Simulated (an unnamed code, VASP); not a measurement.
## Two plane-wave programs on Cs3LaF2

```
CELL_PARAMETERS angstrom
8.33085 0.00000 0.00000
-4.16543 7.21473 0.00000
0.00000 0.00000 3.72171
ATOMIC_POSITIONS crystal
Cs 0.50000 0.00000 0.00000
Cs 0.00000 0.50000 0.00000
Cs 0.50000 0.50000 0.00000
La 0.00000 0.00000 0.50000
F 0.33333 0.66667 0.50000
F 0.66667 0.33333 0.50000
```

Alike in both runs: functional PBE; k mesh 3 × 3 × 2; occupations gaussian, width 0.1 eV; no spin polarisation.

The unnamed code relaxed the structure, and its values are those at the end. VASP's run is a single point on that final structure, the one shown.

|  | VASP | unnamed code |
| --- | --- | --- |
| version | VASP 6.6.1 | unnamed code |
| potentials or method | VASP PAW PBE potentials, release 64 (Cs_sv, La, F) | scalar-relativistic, plane waves, PAW |
| plane-wave cutoff (eV) | 520 | 420 |
| valence electrons in the cell | 52 | 52 |

|  | VASP | unnamed code | unnamed code less VASP |
| --- | --- | --- | --- |
| gap on the k mesh at the Fermi level (eV) | none | none | - |
| pressure (GPa) | 0.0 | 0.0 | -0.03 |

A gap of «none» marks a metal or a gap that the smearing closes. The functional is the same, so the differences come from potentials, cutoffs and numerics.

The k mesh is coarse, so the values compare programs but aren't converged. Neither program's run includes spin-orbit coupling.

Time and hardware:

|  | unnamed code | VASP |
| --- | --- | --- |
| wall time | 226 s | not given |
| run on | 1 thread | 1 core |
| processor | Intel Xeon Platinum 8223CL (Skylake/Cascade Lake) | virtual AMD Turin |
| launch command | `dft run input.yaml --threads 1 --pin off --max-ram 2560MiB --backend cpu --events-out ev --progress --plain --runs-dir out` | `mpirun -np 1 vasp_std > vasp.out` |

Each time is that of a single run on a host shared with other jobs, which can slow it. The unnamed code's time covers its whole relaxation, of 20 steps. The unnamed code was a development build.
